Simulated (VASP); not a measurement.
Write the native input for VASP 6.6.1 that does the following.

- Task: single point
- Functional: PBE
- Dispersion: D3(BJ)
- Potentials or basis: VASP PAW PBE potentials, release 64 (In_d, Sb, Cl, H)
- Cutoff: 400 eV
- k mesh: 6 × 6 × 1
- Occupations: gaussian, width 0.05 eV
- Spin: no spin polarisation
- Dipole correction: yes
- Further INCAR settings: ALGO = Normal; EDIFF = 1e-06; NBANDS = 21; NELMDL = -8

The structure of InSbHCl lies in POSCAR:

```
InSbHCl
1.0
    4.6453219063      0.0000000000      0.0000000000
   -2.3226609532      4.0229667796      0.0000000000
    0.0000000000      0.0000000000     18.7745581424
In Sb Cl H
1 1 1 1
Direct
    0.3333333333      0.6666666667      0.2543100139
    0.6666666667      0.3333333333      0.2130542817
   -0.1016662633      0.1016662633      0.3310095553
    0.1016662633     -0.1016662633      0.3310095553
```

The input as run:

INCAR

```
SYSTEM = InSbHCl
PREC = Accurate
ENCUT = 400
EDIFF = 1E-6
ISMEAR = 0
SIGMA = 0.05
LREAL = .False.
LASPH = .True.
NELM = 120
ALGO = Normal
ISIF = 2
LWAVE = .False.
LCHARG = .False.
LDIPOL = .True.
IDIPOL = 3
DIPOL = 0.5 0.5 0.282
GGA = PE
IVDW = 12
NBANDS = 21
GGA_COMPAT = .False.
NELMDL = -8
```

KPOINTS

```
regular mesh
0
Gamma
  6 6 1
  0 0 0
```

Potentials or basis: VASP PAW PBE potentials, release 64 (In_d, Sb, Cl, H).

Run with:

```sh
$ cat potpaw_PBE.64/In_d/POTCAR potpaw_PBE.64/Sb/POTCAR potpaw_PBE.64/Cl/POTCAR potpaw_PBE.64/H/POTCAR > POTCAR
$ mpirun -np 1 vasp_std > vasp.out
```

Results of the run:

```json
{"Largest force": "2.385 eV/Å", "Band gap on the k mesh": "0.02 eV (least direct gap 0.32 eV)", "Dispersion energy per atom": "-0.143 eV"}
```

Caveat: the smearing spreads over this small gap; semilocal functionals underestimate gaps, and a narrow one can read as zero; spin-orbit coupling is left out, which moves the levels of the heavy elements.

It took 4.5 min on 1 thread of Intel(R) Xeon(R) Processor (Emerald Rapids), on a shared host, peak memory 0.37 GiB.
